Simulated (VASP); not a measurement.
Wanted: the native input for a VASP 6.6.1 run.

- Task: single point
- Functional: PBEsol
- Potentials or basis: VASP PAW PBE potentials, release 64 (Ga_d, P, As)
- Cutoff: 500 eV
- k mesh: 12 × 12 × 12
- Occupations: gaussian, width 0.05 eV
- Spin: no spin polarisation
- Dipole correction: no
- Further INCAR settings: ALGO = Normal; EDIFF = 1e-06; NBANDS = 26

The structure of Ga2AsP lies in POSCAR:

```
Ga2AsP
1.0
    1.9334085811      1.1162539647      6.6294296226
   -1.9334085811      1.1162539647      6.6294296226
    0.0000000000     -2.2325079295      6.6294296225
Ga P As
2 1 1
Direct
    0.9975557000      0.9975557000      0.9975557000
    0.5024910400      0.5024910400      0.5024910400
    0.6250197800      0.6250197800      0.6250197800
    0.1249334700      0.1249334700      0.1249334700
```

This cell differs from its parent crystal: ratio of the length along z to the lengths across it x 1.05, volume and fractional coordinates fixed.

One way to write it, as run:

INCAR

```
SYSTEM = Ga2AsP
PREC = Accurate
ENCUT = 500
EDIFF = 1E-6
ISMEAR = 0
SIGMA = 0.05
LREAL = .False.
LASPH = .True.
NELM = 120
ALGO = Normal
ISIF = 2
LWAVE = .False.
LCHARG = .True.
GGA = PS
LELF = .True.
LVHAR = .True.
NBANDS = 26
GGA_COMPAT = .False.
```

KPOINTS

```
Automatic mesh
0
Gamma
  12 12 12
  0 0 0
```

Potentials or basis: VASP PAW PBE potentials, release 64 (Ga_d, P, As).

The run is started by

```console
$ cat potpaw_PBE.64/Ga_d/POTCAR potpaw_PBE.64/P/POTCAR potpaw_PBE.64/As/POTCAR > POTCAR
$ mpirun -np 1 vasp_std > vasp.out
```

It gave:

```
Pressure               : -0.1 GPa
Largest force          : 0.403 eV/Å
Band gap on the k mesh : 0.81 eV
```

Caveat: the stress differs along the axes, from -5 to 2 GPa; the PAW data sets were made with another functional, which shifts forces and pressure a little.

Wall time 29 min on 1 thread of Oxide Virtual Turin-like Processor, with other jobs on the host, peak memory 0.64 GiB.
